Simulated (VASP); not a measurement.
SnO2, 6 atoms in the cell. It takes space group Cm (No. 8, monoclinic). The conventional cell has a = 11.003 Å, b = 4.011 Å, c = 4.011 Å, α = 90.00°, β = 111.38°, γ = 90.00°. Within 2.7 Å of Sn (site symmetry m) lie 6 O at 2.06 to 2.57 Å. Within 2.1 Å of Sn (site symmetry m) lie 6 O at 1.49 to 2.08 Å. Within 2.1 Å of O (site symmetry m) lie 1 Sn at 1.49 Å and 1 O at 2.04 Å. Within 2.7 Å of O (site symmetry m) lie 3 Sn at 2.06 to 2.08 Å and 2 O at 2.30 Å. O (site symmetry m) has 3 Sn at 2.06 to 2.08 Å and 2 O at 2.56 Å within 2.7 Å. O (site symmetry m) has 3 O at 2.04 to 2.56 Å and 3 Sn at 2.06 to 2.08 Å within 2.7 Å.  This cell differs from its parent crystal: atom 3 (O) moved by -0.870 Å along [0 1 0] and +0.870 Å along [0 0 1].

```yaml
Program: VASP 6.6.1
Task: single point
Functional: PBEsol
Potentials_or_basis: VASP PAW PBE potentials, release 64 (Sn_d, O)
Cutoff: 520 eV
k_mesh: 10 × 10 × 10
Occupations: gaussian, width 0.05 eV
Spin: no spin polarisation
Dipole_correction: no
Further_INCAR_settings: ALGO = Normal; EDIFF = 1e-07; NBANDS = 35
```

Potentials or basis: VASP PAW PBE potentials, release 64 (Sn_d, O).

Launch:

```bash
$ cat potpaw_PBE.64/Sn_d/POTCAR potpaw_PBE.64/O/POTCAR > POTCAR
$ mpirun -np 1 vasp_std > vasp.out
```

Hardware: 1 thread of AMD EPYC 9R45 (Zen 5), on a shared host.

Task: How long does it take, and how much memory?

Result: Run time: 20 min on 1 thread of AMD EPYC 9R45 (Zen 5), on a shared host, peak memory 0.74 GiB. Counts: scf iterations 16, k points 282.
